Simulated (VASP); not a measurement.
Input of a VASP 6.6.1 run:

The input INCAR:

```
SYSTEM = ZrO2
ALGO     = Normal         ! electronic algorithm
EDIFF    = 1E-6           ! SCF threshold, eV
ENCUT    = 600            ! plane-wave cutoff, eV
GGA      = PE             ! functional
GGA_COMPAT= .FALSE.      
ISIF     = 2              ! what is computed and relaxed
ISMEAR   = 0              ! smearing method
LASPH    = .TRUE.         ! aspherical terms in the spheres
LCHARG   = .FALSE.        ! write CHGCAR
LREAL    = .FALSE.        ! projectors in reciprocal space
LWAVE    = .FALSE.        ! write WAVECAR
NBANDS   = 19             ! bands
NELM     = 120            ! most SCF steps
PREC     = Accurate       ! precision mode
SIGMA    = 0.020999999999999998 ! smearing width, eV
```

File KPOINTS:

```
k-points
0
G
  9 9 9
  0 0 0
```

Contents of POSCAR:

```
ZrO2
1.0
    0.0000000000      2.5450727058      2.5450727058
    2.5450727058      0.0000000000      2.5450727058
    2.5450727058      2.5450727058      0.0000000000
Zr O
1 2
Direct
    0.0000000000      0.0000000000      0.0000000000
    0.7500000000      0.7500000000      0.7500000000
    0.2500000000      0.2500000000      0.2500000000
```

Potentials or basis: VASP PAW PBE potentials, release 64 (Zr_sv, O).

Launch:

```console
$ cat potpaw_PBE.64/Zr_sv/POTCAR potpaw_PBE.64/O/POTCAR > POTCAR
$ mpirun -np 1 vasp_std > vasp.out
```

Question: Predict the pressure.

Answer: 3.8 GPa.

Question: What does it give for the band gap on the k mesh?

Answer: 3.40 eV (least direct gap 3.88 eV).

Caveat: the cell stands under pressure; an odd mesh through Γ misses points on the zone boundary, where band edges can lie.

Timing: the PBE single point behind this (3 atoms in its input) needed 26 s (wall time) on one MPI rank of Intel Xeon 8259CL. The host was shared, so the time is rough.
